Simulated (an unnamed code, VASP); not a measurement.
# Cs3Sc: VASP beside the unnamed code

```xyz
4
Lattice="-3.1991 3.1991 3.1991 3.1991 -3.1991 3.1991 3.1991 3.1991 -3.1991" Properties=species:S:1:pos:R:3 pbc="T T T"
Cs    3.1991    0.0000    0.0000
Cs    0.0000    3.1991    0.0000
Cs    0.0000    0.0000    3.1991
Sc    0.0000    0.0000    0.0000
```

Alike in both runs: task relaxation of cell and atoms; functional PBE; k mesh 4 × 4 × 4; occupations gaussian, width 0.1 eV; no spin polarisation.

|  | VASP | unnamed code |
| --- | --- | --- |
| version | VASP 6.6.1 | unnamed code |
| potentials or method | VASP PAW PBE potentials, release 64 (Cs_sv, Sc_sv), cutoff 600 eV | scalar-relativistic, plane waves, PAW |
| valence electrons in the cell | 38 | 38 |

VASP gave:

```
gap on the k mesh at the Fermi level, each at its own relaxed structure (eV) : none
relaxed volume (Å³/atom)                                                     : 76.43
relaxed cell length with the largest relative difference (Å)                 : 7.350
```

Problem. What did the unnamed code give for the same quantities?

Solution. gap on the k mesh at the Fermi level, each at its own relaxed structure (eV): none; relaxed volume (Å³/atom): 75.86; relaxed cell length with the largest relative difference (Å): 7.332.

A gap of «none» marks a metal or a gap that the smearing closes.

Neither program's run includes spin-orbit coupling. Noted on VASP's run: the volume moved by over 15 %.

Time and hardware:

- unnamed code: 81 s of wall time on 1 thread of an Intel Xeon at 2.5 GHz (Skylake/Cascade Lake), started by `dft run input.yaml --threads 1 --pin off --max-ram 2560MiB --backend cpu --events-out ev --progress --plain --runs-dir out`.

Each time is that of a single run on a host shared with other jobs, which can slow it. The unnamed code's time covers its whole relaxation, of 11 steps. The unnamed code was a development build. These times show the scale of the cost.
